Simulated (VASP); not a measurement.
**HfMg3: single point with LDA**

HfMg3:

```xyz
4
Lattice="4.3418 0.0000 0.0000 0.0000 4.3418 0.0000 0.0000 0.0000 4.3418" Properties=species:S:1:pos:R:3 pbc="T T T"
Hf    0.0000    0.0000    0.0000
Mg    0.0000    2.1709    2.1709
Mg    2.1709    0.0000    2.1709
Mg    2.1709    2.1709    0.0000
```

- Program: VASP 6.6.1
- Task: single point
- Functional: LDA
- Potentials or basis: VASP PAW LDA potentials, release 64 (Hf_pv, Mg)
- Cutoff: 600 eV
- k mesh: 4 × 4 × 4
- Occupations: methfessel-paxton, width 0.05 eV
- Spin: no spin polarisation

The pressure is -0.3 GPa and the band gap on the k mesh is zero (bands 8 and 9 overlap by 1.39 eV).

Levels at points of the mesh, in eV from the Fermi level:
| k point | band 4 | band 5 | band 6 | band 7 | band 8 | band 9 | band 10 | band 11 | band 12 | band 13 |
| --- | --- | --- | --- | --- | --- | --- | --- | --- | --- | --- |
| (0.00, 0.00, 0.00) | -7.05 | -1.22 | -1.22 | 0.73 | 0.73 | 0.73 | 1.36 | 1.36 | 1.36 | 1.80 |
| (0.50, 0.00, 0.00) | -5.07 | -4.74 | -0.72 | -0.29 | -0.29 | 1.60 | 2.14 | 2.94 | 2.94 | 2.94 |
| (0.50, 0.50, 0.00) | -3.74 | -3.12 | -2.58 | -2.58 | 0.28 | 0.28 | 1.70 | 2.41 | 2.56 | 3.57 |
| (0.50, 0.50, 0.50) | -2.26 | -2.26 | -2.26 | -1.53 | -0.66 | -0.66 | -0.66 | -0.03 | 2.61 | 2.61 |

It took 16 s on 1 thread of Intel Xeon 8481C (shared host), peak memory 0.18 GiB.

Caveat: the k points lie up to 0.36 Å⁻¹ apart, too coarse for converged energies and pressures of a metal; spin-orbit coupling is left out, which moves the levels of the heavy elements.
